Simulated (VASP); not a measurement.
# Sn2Ge3 (R-3m) in VASP: a series of runs, part 2 of 2

VASP 6.6.1. The steps go on from the part before.

### Step 3. Single point, PBE

This run uses another cell than the first one, of 23.48 Å³/atom.

INCAR

```
PREC = Accurate
ENCUT = 520
EDIFF = 1E-6
ISMEAR = 0
SIGMA = 0.1
LREAL = F
LASPH = T
NELM = 60
ALGO = Normal
ISIF = 2
LWAVE = F
LCHARG = F
GGA = PE
NBANDS = 43
```

KPOINTS

```
Automatic mesh
0
Gamma
  6 6 6
```

POSCAR

```
Sn2Ge3
1.0
    1.6668297704      0.9623446182     12.1961152308
   -1.6668297704      0.9623446182     12.1961152308
    0.0000000000     -1.9246892317     12.1961152311
Sn Ge
2 3
Direct
    0.2898218318      0.2898218318      0.2898218318
    0.7101781682      0.7101781682      0.7101781682
    0.8906760528      0.8906760528      0.8906760528
    0.5000000000      0.5000000000      0.5000000000
    0.1093239472      0.1093239472      0.1093239472
```

Potentials or basis: VASP PAW PBE potentials, release 64 (Sn_d, Ge_d).

Command:

```bash
cat potpaw_PBE.64/Sn_d/POTCAR potpaw_PBE.64/Ge_d/POTCAR > POTCAR
mpirun -np 1 vasp_std > vasp.out
```

OUTCAR:

```text
PREC = Accurate
   ENCUT = 520
   EDIFF = 1E-6
   ISMEAR = 0
   LREAL = F
   LASPH = T
   NELM = 60
   ISIF = 2
   GGA = PE

 ion  position               nearest neighbor table
   1  0.290  0.290  0.290-   3 3.08   3 3.08   3 3.08   2 3.72   2 3.72   2 3.72
   2  0.710  0.710  0.710-   5 3.08   5 3.08   5 3.08   1 3.72   1 3.72   1 3.72
   3  0.891  0.891  0.891-   4 2.85   4 2.85   4 2.85   1 3.08   1 3.08   1 3.08
   4  0.500  0.500  0.500-   5 2.85   5 2.85   3 2.85   3 2.85   5 2.85   3 2.85
   5  0.109  0.109  0.109-   4 2.85   4 2.85   4 2.85   2 3.08   2 3.08   2 3.08

  LATTYP: Found a trigonal (rhomboedric) cell.
 ALAT       =    12.3470504725
 COS(alpha) =     0.9635509641

  Lattice vectors:

 A1 = (   1.6668297704,   0.9623446182,  12.1961152308)
 A2 = (  -1.6668297704,   0.9623446182,  12.1961152308)
 A3 = (   0.0000000000,  -1.9246892317,  12.1961152311)

Analysis of symmetry for initial positions (statically):
=====================================================================
 Subroutine PRICEL returns:
 Original cell was already a primitive cell.

 Routine SETGRP: Setting up the symmetry group for a
 trigonal (rhombohedral) supercell.

 Subroutine GETGRP returns: Found 12 space group operations
 (whereof 12 operations were pure point group operations)
 out of a pool of 12 trial point group operations.

The static configuration has the point symmetry D_3d.

Analysis of symmetry for dynamics (positions and initial velocities):
=====================================================================
 Subroutine PRICEL returns:
 Original cell was already a primitive cell.

 Routine SETGRP: Setting up the symmetry group for a
 trigonal (rhombohedral) supercell.

 Subroutine GETGRP returns: Found 12 space group operations
 (whereof 12 operations were pure point group operations)
[... 127 lines left out ...]
     AMIX     =   0.40;   BMIX     =  1.00
     AMIX_MAG =   1.60;   BMIX_MAG =  1.00
  volume/ion in A,a.u.               =      23.48       158.42
  Fermi-wavevector in a.u.,A,eV,Ry     =   1.377979  2.604003 25.835102  1.898826
  Thomas-Fermi vector in A             =   2.503083
   LORBIT       =      0    0 simple, 1 ext, 2 COOP (PROOUT), +10 PAW based schemes
   GGA     = PE    functional components
   LHFCALC =     F    Hartree Fock is set to
   AEXX    =    0.0000 exact exchange contribution
   IVDW    =     0    specifies the selected vdW correction
   LEPSILON=     F    determine dielectric tensor
   LRPA    =     F    only Hartree local field effects (RPA)
 non-spin polarized calculation
 Gauss-broadening in eV      SIGMA  =   0.10
  energy-cutoff  :      520.00
  volume of cell :      117.38
 maximum number of plane-waves:      3184
 NGX is ok and might be reduce to    96

 number of electron      69.9999996 magnetization

 Free energy of the ion-electron system (eV)
  ---------------------------------------------------
  ext. energy  EPLUGINS =         0.00000000
  ---------------------------------------------------
  free energy    TOTEN  =       -19.99429247 eV

  energy without entropy =      -19.98605926  energy(sigma->0) =      -19.99017586

 E-fermi :   6.9322     XC(G=0): -10.5438

 val. band max:        6.8338283873   @ k =   0.5000   0.1667   0.1667
 cond. band min:       6.9348787208   @ k =   0.5000   0.5000   0.3333
 fundamental gap:      0.1010503335
 Fermi energy:         6.9321513719

 k-point     1 :       0.0000    0.0000    0.0000
  band No.  band energies     occupation
      1     -17.9667      2.00000
      2     -17.9667      2.00000
      3     -17.9373      2.00000
      4     -17.9373      2.00000
      5     -17.9266      2.00000
      6     -17.8919      2.00000
[... 1093 lines left out ...]
     42      10.2115      0.00000
     43      10.9999      0.00000

 [... further k-points ...]

------------------------ aborting loop because EDIFF is reached ----------------------------------------

  FORCE on cell =-STRESS in cart. coord.  units (eV):
  Direction    XX          YY          ZZ          XY          YZ          ZX
  --------------------------------------------------------------------------------------
  -------------------------------------------------------------------------------------
  Total        0.0147237      0.0147237     -0.0411781      0.0000000     -0.0000000     -0.0000000
  in kB        0.2009704      0.2009704     -0.5620588      0.0000000     -0.0000000     -0.0000000
  external PRESSURE =      -0.0533727 kB  Pullay stress =       0.0000000 kB

 VOLUME and BASIS-vectors are now :
 -----------------------------------------------------------------------------
  energy-cutoff  :      520.00
  volume of cell :      117.38
      direct lattice vectors                 reciprocal lattice vectors
     1.666829770  0.962344618 12.196115231     0.299970644  0.173188132  0.027331107
    -1.666829770  0.962344618 12.196115231    -0.299970644  0.173188132  0.027331107
     0.000000000 -1.924689232 12.196115231     0.000000000 -0.346376264  0.027331107

 POSITION                                       TOTAL-FORCE (eV/Angst)
 -----------------------------------------------------------------------------------
      0.00000      0.00000     10.60410         0.000000      0.000000      0.039665
      0.00000      0.00000     25.98424         0.000000     -0.000000     -0.039665
      0.00000      0.00000     32.58836         0.000000     -0.000000     -0.027604
      0.00000      0.00000     18.29417         0.000000     -0.000000     -0.000000
      0.00000      0.00000      3.99998         0.000000      0.000000      0.027604
 -----------------------------------------------------------------------------------
    total drift:                                0.000000      0.000000     -0.000000

  FREE ENERGIE OF THE ION-ELECTRON SYSTEM (eV)
  ---------------------------------------------------
  free  energy   TOTEN  =       -19.9942924690 eV

  energy  without entropy=      -19.9860592586  energy(sigma->0) =      -19.99017586
```

OSZICAR:

```text
N       E                     dE             d eps       ncg     rms          rms(c)
DAV:   1     0.694861716008E+03    0.69486E+03   -0.34811E+04  3118   0.390E+03
DAV:   2     0.124596565059E+03   -0.57027E+03   -0.55672E+03  2752   0.861E+02
DAV:   3    -0.972064991515E+01   -0.13432E+03   -0.13232E+03  2991   0.253E+02
DAV:   4    -0.198434142726E+02   -0.10123E+02   -0.99937E+01  3236   0.771E+01
DAV:   5    -0.201047816496E+02   -0.26137E+00   -0.26090E+00  3169   0.134E+01    0.274E+00
DAV:   6    -0.200205181635E+02    0.84263E-01   -0.58486E-01  3885   0.533E+00    0.163E+00
DAV:   7    -0.200002795861E+02    0.20239E-01   -0.15865E-01  3870   0.473E+00    0.916E-01
DAV:   8    -0.199941698410E+02    0.61097E-02   -0.49930E-02  3240   0.192E+00    0.148E-01
DAV:   9    -0.199943331275E+02   -0.16329E-03   -0.87380E-03  3578   0.795E-01    0.894E-02
DAV:  10    -0.199942637602E+02    0.69367E-04   -0.64020E-04  3446   0.430E-01    0.368E-02
DAV:  11    -0.199942891178E+02   -0.25358E-04   -0.22771E-04  3029   0.243E-01    0.157E-02
DAV:  12    -0.199942915208E+02   -0.24030E-05   -0.33851E-05  3810   0.140E-01    0.562E-03
DAV:  13    -0.199942924690E+02   -0.94817E-06   -0.80746E-06  2711   0.253E-02
   1 F= -.19994292E+02 E0= -.19990176E+02  d E =-.823321E-02
```

stdout:

```text
POSCAR found type information on POSCAR SnGe
 POSCAR found :  2 types and       5 ions
 scaLAPACK will be used
 LDA part: xc-table for (Slater+PW92), standard interpolation
 POSCAR, INCAR and KPOINTS ok, starting setup
 FFT: planning ... GRIDC
 FFT: planning ... GRID_SOFT
 FFT: planning ... GRID
 WAVECAR not read
 entering main loop
```

Run time: 24 min. Hardware: 1 thread of AMD EPYC 9R45 (Zen 5), shared host; peak memory 1.5 GiB.

Results:

| Property | Result |
| --- | --- |
| Free energy | -19.9943 eV |
| Pressure | 0.0 GPa |
| Largest force | 0.040 eV/Å |
| Band gap on the k mesh | zero (bands 35 and 36 overlap by 5.97 eV) |

Forces on the atoms (eV/Å):
```
Sn   0.000  0.000  0.040
Sn   0.000  0.000 -0.040
Ge   0.000  0.000 -0.028
Ge   0.000  0.000  0.000
Ge   0.000  0.000  0.028
```

Levels at points of the mesh, in eV from the Fermi level:
| k point | band 33 | band 34 | band 35 | band 36 | band 37 | band 38 |
| --- | --- | --- | --- | --- | --- | --- |
| (0.00, 0.00, 0.00) | 3.59 | 3.59 | 3.91 | 4.39 | 4.39 | 4.64 |
| (0.50, 0.00, 0.00) | -3.17 | -2.36 | -2.14 | 0.58 | 1.07 | 1.75 |
| (0.50, 0.50, 0.00) | -3.78 | -1.54 | -1.13 | 0.19 | 0.41 | 0.56 |
| (0.50, 0.50, 0.50) | 1.09 | 3.59 | 3.59 | 4.40 | 4.40 | 5.52 |

Caveat: the k points lie up to 0.36 Å⁻¹ apart, too coarse for converged energies and pressures of a metal; spin-orbit coupling is left out, which moves the levels of the heavy elements.

The gap in the log of VASP goes by the Fermi energy; the results here count the filled bands.